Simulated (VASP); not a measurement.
Here is a VASP 6.6.1 calculation.

INCAR

```
SYSTEM = La4HfO
PREC     = Accurate       ! precision mode
ENCUT    = 520            ! plane-wave cutoff, eV
EDIFF    = 1E-7           ! SCF threshold, eV
ISMEAR   = 0              ! smearing method
SIGMA    = 0.1            ! smearing width, eV
LREAL    = .FALSE.        ! projectors in reciprocal space
LASPH    = .TRUE.         ! aspherical terms in the spheres
NELM     = 100            ! most SCF steps
ALGO     = Normal         ! electronic algorithm
ISIF     = 2              ! what is computed and relaxed
LWAVE    = .FALSE.        ! write WAVECAR
LCHARG   = .FALSE.        ! write CHGCAR
GGA      = PE             ! functional
NBANDS   = 39             ! bands
```

The input KPOINTS:

```
Automatic mesh
0
G
  8 8 6
  0 0 0
```

File POSCAR:

```
La4HfO
1.0
    4.9339139373      0.0000000000      0.0000000000
    0.0000000000      4.9339139373      0.0000000000
    0.0000000000      0.0000000000      7.0582985905
La Hf O
4 1 1
Direct
    0.5000000000      0.0000000000      0.7222732498
    0.0000000000      0.5000000000      0.2777267502
    0.5000000000      0.0000000000      0.2777267502
    0.0000000000      0.5000000000      0.7222732498
    0.0000000000      0.0000000000      0.0000000000
    0.5000000000      0.5000000000      0.5000000000
```

Potentials or basis: VASP PAW PBE potentials, release 64 (La, Hf_pv, O).

Launch:

```bash
$ cat potpaw_PBE.64/La/POTCAR potpaw_PBE.64/Hf_pv/POTCAR potpaw_PBE.64/O/POTCAR > POTCAR
$ mpirun -np 1 vasp_std > vasp.out
```

(1) What does it give for the band gap on the k mesh?

(2) What does it give for the pressure?

(3) What does it give for the largest force?

Answers

(1) zero (bands 30 and 31 overlap by 0.48 eV).

(2) -0.1 GPa.

(3) 0.003 eV/Å.

Caveat: spin-orbit coupling is left out, which moves the levels of the heavy elements.

Timing: the PBE single point behind this (6 atoms in its input) took 6.4 min of wall time on one MPI rank of AMD EPYC 9R45 (Zen 5). The host was shared with other jobs, which can slow a run.
